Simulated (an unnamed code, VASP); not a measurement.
# One calculation of KF, two programs

File INCAR:

```
SYSTEM = KF
  PREC = Accurate
  ENCUT = 600
  EDIFF = 1E-6
  ISMEAR = 1
  SIGMA = 0.13605693122994
  LREAL = .False.
  LASPH = .True.
  NELM = 120
  ALGO = Normal
  ISIF = 2
  LWAVE = .False.
  LCHARG = .False.
  NBANDS = 15
  GGA_COMPAT = .False.
```

The input KPOINTS:

```
Automatic mesh
0
Gamma
  8 8 8
  0 0 0
```

The input POSCAR:

```
KF
1.0
    0.0000000000      2.6544134050      2.6544134050
    2.6544134050      0.0000000000      2.6544134050
    2.6544134050      2.6544134050      0.0000000000
K F
1 1
Direct
    0.0000000000      0.0000000000      0.0000000000
    0.5000000000      0.5000000000      0.5000000000
```

Input for the unnamed code:

```yaml
crystal:
  lattice:
    - [0.0, 2.654413405, 2.654413405]
    - [2.654413405, 0.0, 2.654413405]
    - [2.654413405, 2.654413405, 0.0]
  atoms:
    - { symbol: K, position: [0.0, 0.0, 0.0] }
    - { symbol: F, position: [0.5, 0.5, 0.5] }
basis:
  ecutwfc: 420
kpoints:
  mp_grid: { grid: [8, 8, 8] }
hamiltonian:
  xc: lda
scf:
  occupations: { method: cold, width: "0.01 Ry" }
output:
  forces: true
  stress: true
  eigenvalues: true
  bader: true
```

Alike in both runs: task single point; functional LDA; k mesh 8 × 8 × 8; no spin polarisation.

```csv
,VASP,unnamed code
version,VASP 6.6.1,unnamed code
potentials or method,"VASP PAW LDA potentials, release 64 (K_sv, F)","scalar-relativistic, plane waves, PAW"
plane-wave cutoff (eV),600,420
occupations,"methfessel-paxton of order 1, width 0.136057 eV",cold
valence electrons in the cell,16,16
```

|  | VASP | unnamed code | unnamed code less VASP |
| --- | --- | --- | --- |
| gap on the k mesh at the Fermi level (eV) | 5.90 | 5.91 | +0.009 |
| least direct gap on the mesh (eV) | 5.90 | 5.91 | +0.009 |
| pressure (GPa) | -2.9 | -3.0 | -0.06 |

LDA's correlation is that of Perdew and Zunger in VASP and of Perdew and Wang (1992) in the unnamed code.

Cost of the runs:

- unnamed code: 10 s of wall time on 1 thread of an Arm Neoverse N1, started by `dft run input.yaml --threads 1 --pin off --max-ram 2048MiB --backend cpu --events-out ev --progress --plain --runs-dir out`.

Each time is that of a single run on a shared host, so it is rough. A run may also have computed things that aren't shown. The unnamed code was a development build.
